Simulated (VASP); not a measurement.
# Ge (P6_3/mmc) in VASP: notebook

Ge is run at these levels: r2SCAN; tasks: single point.

All numbers are computed with VASP 6.6.1; they aren't measurements. Logs are shortened: lines on timing, memory, paths and dates and some standing lists are left out, and cuts for length are marked.

### 1 The cell of the first run

The structure is hexagonal, space group P6_3/mmc (No. 194). Conventional cell: a = 3.816 Å, b = 3.816 Å, c = 6.688 Å, α = 90.00°, β = 90.00°, γ = 120.00°. Ge (site symmetry 3m) has 4 Ge at 2.38 to 2.45 Å within 3.1 Å.

This isn't the form of Ge at room conditions, which is diamond.

### 2 Single point, r2SCAN (biaxial strain in the a-b plane: -4.5 %, then relaxed in part)

POSCAR reads:

```
Ge
1.0
    3.8158445104      0.0000000000      0.0000000000
   -1.9079222552      3.3046182829      0.0000000000
    0.0000000000      0.0000000000      6.6876035369
Ge
4
Direct
    0.6666666667      0.3333333333      0.0669704615
    0.3333333333      0.6666666667      0.5669704615
    0.6666666667      0.3333333333      0.4330295385
    0.3333333333      0.6666666667      0.9330295385
```

INCAR.step1 reads:

```
SYSTEM = Ge
  PREC = Accurate
  ENCUT = 520
  ISMEAR = 0
  SIGMA = 0.01
  LREAL = .FALSE.
  LASPH = .TRUE.
  NELM = 60
  NBANDS = 36
  GGA = PE
  ALGO = Normal
  EDIFF = 1E-4
  LWAVE = .TRUE.
  LCHARG = .FALSE.
```

INCAR.step2 reads:

```
SYSTEM = Ge
  PREC = Accurate
  ENCUT = 520
  EDIFF = 1E-6
  ISMEAR = 0
  SIGMA = 0.01
  LREAL = .FALSE.
  LASPH = .TRUE.
  NELM = 60
  ALGO = Normal
  ISIF = 2
  LWAVE = .FALSE.
  LCHARG = .FALSE.
  METAGGA = R2SCAN
  LMIXTAU = .TRUE.
  NBANDS = 36
  ISTART = 1
```

KPOINTS reads:

```
Automatic mesh
0
G
  12 12 6
  0 0 0
```

Potentials or basis: VASP PAW PBE potentials, release 64 (Ge_d).

Started as:

```
$ cat potpaw_PBE.64/Ge_d/POTCAR > POTCAR
$ cp INCAR.step1 INCAR
$ mpirun -np 1 vasp_std > vasp.out
$ cp INCAR.step2 INCAR
$ mpirun -np 1 vasp_std > vasp.out
```

OUTCAR:

```text
SYSTEM = Ge
   PREC = Accurate
   ENCUT = 520
   EDIFF = 1E-6
   ISMEAR = 0
   LREAL = .FALSE.
   LASPH = .TRUE.
   NELM = 60
   ISIF = 2
   METAGGA = R2SCAN
   ISTART = 1

 ion  position               nearest neighbor table
   1  0.667  0.333  0.067-   4 2.38   4 2.38   4 2.38   3 2.45
   2  0.333  0.667  0.567-   3 2.38   3 2.38   3 2.38   4 2.45
   3  0.667  0.333  0.433-   2 2.38   2 2.38   2 2.38   1 2.45
   4  0.333  0.667  0.933-   1 2.38   1 2.38   1 2.38   2 2.45

  LATTYP: Found a hexagonal cell.
 ALAT       =     3.8158445104
 C/A-ratio  =     1.7525880624

  Lattice vectors:

 A1 = (   3.8158445104,   0.0000000000,   0.0000000000)
 A2 = (  -1.9079222552,   3.3046182829,   0.0000000000)
 A3 = (   0.0000000000,   0.0000000000,   6.6876035369)

Analysis of symmetry for initial positions (statically):
=====================================================================
 Subroutine PRICEL returns:
 Original cell was already a primitive cell.

 Routine SETGRP: Setting up the symmetry group for a
 hexagonal supercell.

 Subroutine GETGRP returns: Found 24 space group operations
 (whereof 12 operations were pure point group operations)
 out of a pool of 24 trial point group operations.

The static configuration has the point symmetry D_3d.
 The point group associated with its full space group is D_6h.

Analysis of symmetry for dynamics (positions and initial velocities):
=====================================================================
 Subroutine PRICEL returns:
 Original cell was already a primitive cell.

 Routine SETGRP: Setting up the symmetry group for a
 hexagonal supercell.

 Subroutine GETGRP returns: Found 24 space group operations
 (whereof 12 operations were pure point group operations)
 out of a pool of 24 trial point group operations.

The dynamic configuration has the point symmetry D_3d.
 The point group associated with its full space group is D_6h.

 Subroutine INISYM returns: Found 24 space group operations
 (whereof 12 operations are pure point group operations),
 and found     1 'primitive' translations

----------------------------------------------------------------------------------------

                                     Primitive cell

  volume of cell :      84.3301

  direct lattice vectors                    reciprocal lattice vectors
     3.815844510  0.000000000  0.000000000     0.262065186  0.151303405  0.000000000
    -1.907922255  3.304618283  0.000000000     0.000000000  0.302606811  0.000000000
     0.000000000  0.000000000  6.687603537     0.000000000  0.000000000  0.149530395

  length of vectors
     3.815844510  3.815844510  6.687603537     0.302606811  0.302606811  0.149530395

  position of ions in fractional coordinates (direct lattice)
     0.666666667  0.333333333  0.066970461
     0.333333333  0.666666667  0.566970461
     0.666666667  0.333333333  0.433029539
     0.333333333  0.666666667  0.933029539

  ion indices of the primitive-cell ions
   primitive index   ion index
                 1           1
                 2           2
                 3           3
                 4           4

----------------------------------------------------------------------------------------

 KPOINTS: Automatic mesh

Automatic generation of k-mesh.
 Grid dimensions read from file:
 generate k-points for:   12   12    6

 Generating k-lattice:

  Cartesian coordinates                     Fractional coordinates (reciprocal lattice)
     0.021838765  0.012608617  0.000000000     0.083333333 -0.000000000  0.000000000
     0.000000000  0.025217234  0.000000000     0.000000000  0.083333333  0.000000000
     0.000000000  0.000000000  0.024921733     0.000000000  0.000000000  0.166666667

  Length of vectors
     0.025217234  0.025217234  0.024921733

  Shift w.r.t. Gamma in fractional coordinates (k-lattice)
     0.000000000  0.000000000  0.000000000

 Subroutine IBZKPT returns following result:
 ===========================================

 Found     76 irreducible k-points:

 Following reciprocal coordinates:
            Coordinates               Weight
  0.000000  0.000000  0.000000      1.000000
  0.083333  0.000000  0.000000      6.000000
  0.166667 -0.000000  0.000000      6.000000
  0.250000 -0.000000  0.000000      6.000000
  0.333333  0.000000  0.000000      6.000000
  0.416667  0.000000  0.000000      6.000000
[... 16 lines left out ...]
  0.250000 -0.000000  0.166667     12.000000
  0.333333  0.000000  0.166667     12.000000
 [... further k-points ...]
   k-points           NKPTS =     76   k-points in BZ     NKDIM =     76   number of bands    NBANDS=     36
   number of dos      NEDOS =    301   number of ions     NIONS =      4
   total plane-waves  NPLWV =  39200
   dimension x,y,z NGX =    28 NGY =   28 NGZ =   50
   dimension x,y,z NGXF=    56 NGYF=   56 NGZF=  100
   ions per type =               4
   NGX,Y,Z   is equivalent  to a cutoff of  12.20, 12.20, 12.43 a.u.
   NGXF,Y,Z  is equivalent  to a cutoff of  24.40, 24.40, 24.86 a.u.
 SYSTEM =  Ge
   PREC   = accura    normal or accurate (medium, high low for compatibility)
   ISTART =      1    job   : 0-new  1-cont  2-samecut
   ICHARG =      0    charge: 1-file 2-atom 10-const
   ISPIN  =      1    spin polarized calculation?
   LNONCOLLINEAR =      F non collinear calculations
   LSORBIT =      F    spin-orbit coupling
   LASPH  =      T    aspherical Exc in radial PAW
   ENCUT  =  520.0 eV  38.22 Ry    6.18 a.u.   7.09  7.09 12.43*2*pi/ulx,y,z
   NELM   =     60;   NELMIN=  2; NELMDL=  0     # of ELM steps
   EDIFF  = 0.1E-05   stopping-criterion for ELM
   LREAL  =      F    real-space projection
   EDIFFG = 0.1E-04   stopping-criterion for IOM
   NSW    =      0    number of steps for IOM
   IBRION =     -1    ionic relax: 0-MD 1-quasi-New 2-CG
   NFREE  =      0    steps in history (QN), initial steepest desc. (CG)
   ISIF   =      2    stress and relaxation
   ISYM   =      2    0-nonsym 1-usesym 2-fastsym
   POTIM  = 0.5000    time-step for ionic-motion
   TEBEG  =    0.0;   TEEND  =   0.0 temperature during run
   PSTRESS=    0.0 pullay stress
   NELECT =      56.0000    total number of electrons
   NUPDOWN=      -1.0000    fix difference up-down
   EMIN   =  10.00;   EMAX   =-10.00  energy-range for DOS
   EFERMI =   0.00;   METHOD = LEGACY
   ISMEAR =     0;   SIGMA  =   0.01  broadening in eV -4-tet -1-fermi 0-gaus
   EFERMI_NEDOS =   21; number of points for ismear=-14 and -15
   IALGO  =     38    algorithm
   IMIX   =      4    mixing-type and parameters
     AMIX     =   0.40;   BMIX     =  1.00
     AMIX_MAG =   1.60;   BMIX_MAG =  1.00
  volume/ion in A,a.u.               =      21.08       142.27
  Fermi-wavevector in a.u.,A,eV,Ry     =   1.428269  2.699037 27.755237  2.039952
  Thomas-Fermi vector in A             =   2.548349
   LORBIT       =      0    0 simple, 1 ext, 2 COOP (PROOUT), +10 PAW based schemes
   METAGGA = R2SCAN    functional components
   LHFCALC =     F    Hartree Fock is set to
   AEXX    =    0.0000 exact exchange contribution
   IVDW    =     0    specifies the selected vdW correction
   LEPSILON=     F    determine dielectric tensor
   LRPA    =     F    only Hartree local field effects (RPA)
 non-spin polarized calculation
 Gauss-broadening in eV      SIGMA  =   0.01
  energy-cutoff  :      520.00
  volume of cell :       84.33
 maximum number of plane-waves:      2295
   NGX = 15   NGY = 15   NGZ = 25

 number of electron      56.0000050 magnetization

 Free energy of the ion-electron system (eV)
  ---------------------------------------------------
  ext. energy  EPLUGINS =         0.00000000
  ---------------------------------------------------
  free energy    TOTEN  =       -55.17233880 eV

  energy without entropy =      -55.17233396  energy(sigma->0) =      -55.17233638

 E-fermi :   5.9477     XC(G=0): -11.1998

 val. band max:        5.9342115775   @ k =   0.0000   0.0000   0.0000
 cond. band min:       5.9651874603   @ k =   0.5000  -0.0000   0.3333
 fundamental gap:      0.0309758829
 Fermi energy:         5.9476528413

 k-point     1 :       0.0000    0.0000    0.0000
  band No.  band energies     occupation
      1     -20.1473      2.00000
      2     -20.1472      2.00000
      3     -20.1002      2.00000
      4     -20.1001      2.00000
      5     -20.0713      2.00000
      6     -20.0471      2.00000
[... 28 lines left out ...]
     35      10.6638      0.00000
     36      12.6874      0.00000

 k-point     2 :       0.0833    0.0000    0.0000
  band No.  band energies     occupation
      1     -20.1501      2.00000
      2     -20.1480      2.00000
      3     -20.1020      2.00000
      4     -20.0988      2.00000
      5     -20.0659      2.00000
      6     -20.0583      2.00000
[... 28 lines left out ...]
     35      11.0407      0.00000
     36      12.8185      0.00000

 k-point     3 :       0.1667   -0.0000    0.0000
  band No.  band energies     occupation
      1     -20.1545      2.00000
      2     -20.1494      2.00000
      3     -20.1059      2.00000
      4     -20.0938      2.00000
      5     -20.0759      2.00000
      6     -20.0473      2.00000
[... 28 lines left out ...]
     35      11.8766      0.00000
     36      12.0017      0.00000
[... 742 lines left out ...]
 k-point    23 :       0.2500   -0.0000    0.1667
  band No.  band energies     occupation
      1     -20.1511      2.00000
      2     -20.1477      2.00000
      3     -20.1129      2.00000
      4     -20.0912      2.00000
      5     -20.0835      2.00000
      6     -20.0374      2.00000
[... 28 lines left out ...]
     35      12.7402      0.00000
     36      12.9941      0.00000

 k-point    24 :       0.3333    0.0000    0.1667
  band No.  band energies     occupation
      1     -20.1472      2.00000
      2     -20.1462      2.00000
      3     -20.1147      2.00000
      4     -20.0977      2.00000
      5     -20.0730      2.00000
      6     -20.0316      2.00000
[... 28 lines left out ...]
     35      13.8108      0.00000
     36      14.2068      0.00000

 [... further k-points ...]

------------------------ aborting loop because EDIFF is reached ----------------------------------------

  FORCE on cell =-STRESS in cart. coord.  units (eV):
  Direction    XX          YY          ZZ          XY          YZ          ZX
  --------------------------------------------------------------------------------------
  -------------------------------------------------------------------------------------
  Total        5.3755104      5.3755104      0.0140670      0.0000000     -0.0000000      0.0000000
  in kB      102.1286980    102.1286980      0.2672579      0.0000000     -0.0000000      0.0000000
  external PRESSURE =      68.1748846 kB  Pullay stress =       0.0000000 kB

 VOLUME and BASIS-vectors are now :
 -----------------------------------------------------------------------------
  energy-cutoff  :      520.00
  volume of cell :       84.33
      direct lattice vectors                 reciprocal lattice vectors
     3.815844510  0.000000000  0.000000000     0.262065186  0.151303405  0.000000000
    -1.907922255  3.304618283  0.000000000     0.000000000  0.302606811  0.000000000
     0.000000000  0.000000000  6.687603537     0.000000000  0.000000000  0.149530395

 POSITION                                       TOTAL-FORCE (eV/Angst)
 -----------------------------------------------------------------------------------
      1.90792      1.10154      0.44787        -0.000000      0.000000      0.002850
     -0.00000      2.20308      3.79167         0.000000     -0.000000      0.002850
      1.90792      1.10154      2.89593        -0.000000      0.000000     -0.002850
     -0.00000      2.20308      6.23973         0.000000     -0.000000     -0.002850
 -----------------------------------------------------------------------------------
    total drift:                               -0.000000      0.000000      0.000000

  FREE ENERGIE OF THE ION-ELECTRON SYSTEM (eV)
  ---------------------------------------------------
  free  energy   TOTEN  =       -55.1723387958 eV

  energy  without entropy=      -55.1723339614  energy(sigma->0) =      -55.17233638
```

It took 19 min on 1 thread of Intel Xeon 8259CL, shared host; peak memory 0.3 GiB.

Results:

```yaml
Free_energy: -55.1723 eV
Pressure: 6.8 GPa
Band_gap_on_the_k_mesh: 0.03 eV (least direct gap 0.21 eV)
```

Forces on the atoms (eV/Å):
```
Ge   0.000  0.000  0.003
Ge   0.000  0.000  0.003
Ge   0.000  0.000 -0.003
Ge   0.000  0.000 -0.003
```

Stress tensor (GPa, compression positive):
```
10.21  0.00  0.00
 0.00 10.21  0.00
 0.00  0.00  0.03
```

Caveat: the cell differs from its parent crystal (biaxial strain in the a-b plane: -4.5 %, then relaxed in part); the stress differs along the axes, from 0 to 10 GPa; the PAW data sets were made with another functional, which shifts forces and pressure a little. A k mesh can miss the band edges.

### 3 Single point, r2SCAN (biaxial strain in the a-b plane: -4.5 %)

POSCAR reads:

```
Ge
1.0
    3.8158445104      0.0000000000      0.0000000000
   -1.9079222552      3.3046182829      0.0000000000
    0.0000000000      0.0000000000      6.7809841528
Ge
4
Direct
    0.6666666667      0.3333333333      0.0654984998
    0.3333333333      0.6666666667      0.5654984998
    0.6666666667      0.3333333333      0.4345015002
    0.3333333333      0.6666666667      0.9345015002
```

INCAR.step1 reads:

```
PREC     = Accurate       # precision mode
ENCUT    = 520            # plane-wave cutoff, eV
ISMEAR   = 0              # smearing method
SIGMA    = 0.01           # smearing width, eV
LREAL    = False          # projectors in reciprocal space
LASPH    = True           # aspherical terms in the spheres
NELM     = 80             # most SCF steps
NBANDS   = 36             # bands
GGA      = PE             # functional
ALGO     = Normal         # electronic algorithm
EDIFF    = 1E-4           # SCF threshold, eV
LWAVE    = True           # write WAVECAR
LCHARG   = False          # write CHGCAR
```

INCAR.step2 reads:

```
PREC     = Accurate       # precision mode
ENCUT    = 520            # plane-wave cutoff, eV
EDIFF    = 1E-7           # SCF threshold, eV
ISMEAR   = 0              # smearing method
SIGMA    = 0.01           # smearing width, eV
LREAL    = False          # projectors in reciprocal space
LASPH    = True           # aspherical terms in the spheres
NELM     = 80             # most SCF steps
ALGO     = Normal         # electronic algorithm
ISIF     = 2              # what is computed and relaxed
LWAVE    = False          # write WAVECAR
LCHARG   = True           # write CHGCAR
METAGGA  = R2SCAN         # meta-GGA
LMIXTAU  = True         
LELF     = True           # ELF
LVHAR    = True         
NBANDS   = 36             # bands
ISTART   = 1
```

KPOINTS reads:

```
Automatic mesh
0
Gamma
  12 12 6
```

Potentials or basis: VASP PAW PBE potentials, release 64 (Ge_d).

Started as:

```
$ cat potpaw_PBE.64/Ge_d/POTCAR > POTCAR
$ cp INCAR.step1 INCAR
$ mpirun -np 1 vasp_std > vasp.out
$ cp INCAR.step2 INCAR
$ mpirun -np 1 vasp_std > vasp.out
```

Wall time 26 min (1 thread of Intel Xeon 8259CL, shared host); peak memory 0.31 GiB.

It converged, with:

```
Free energy            : -55.1540 eV
Pressure               : 5.9 GPa
Largest force          : 0.338 eV/Å
Band gap on the k mesh : zero (filled and empty bands touch)
```

Forces in eV/Å, atoms in the order of the input:
```
Ge   0.000  0.000  0.338
Ge   0.000  0.000  0.338
Ge   0.000  0.000 -0.338
Ge   0.000  0.000 -0.338
```

Stress tensor (GPa, compression positive):
```
10.43  0.00  0.00
 0.00 10.43  0.00
 0.00  0.00 -3.17
```

Levels at points of the mesh, in eV from the Fermi level:
```tsv
k point	band 24	band 25	band 26	band 27	band 28	band 29	band 30	band 31	band 32	band 33
(0.00, 0.00, 0.00)	-1.49	-1.49	-0.84	-0.01	0.00	0.00	1.01	2.53	2.53	2.75
(0.50, 0.00, 0.00)	-7.67	-5.35	-3.44	-3.43	-1.94	0.82	1.62	3.20	3.70	3.87
(0.00, 0.00, 0.50)	-5.72	-0.90	-0.90	-0.90	-0.90	1.66	1.66	3.62	3.62	3.62
(0.50, 0.00, 0.50)	-8.73	-3.40	-3.40	-2.81	-2.81	0.32	0.32	2.04	2.04	6.25
```

Caveat: the cell differs from its parent crystal (biaxial strain in the a-b plane: -4.5 %); the stress differs along the axes, from -3 to 10 GPa; semilocal functionals underestimate gaps, and a narrow one can read as zero; the PAW data sets were made with another functional, which shifts forces and pressure a little.

(Part 1 of 2 ends here.)

The gap in the log of VASP goes by the Fermi energy; the results here count the filled bands.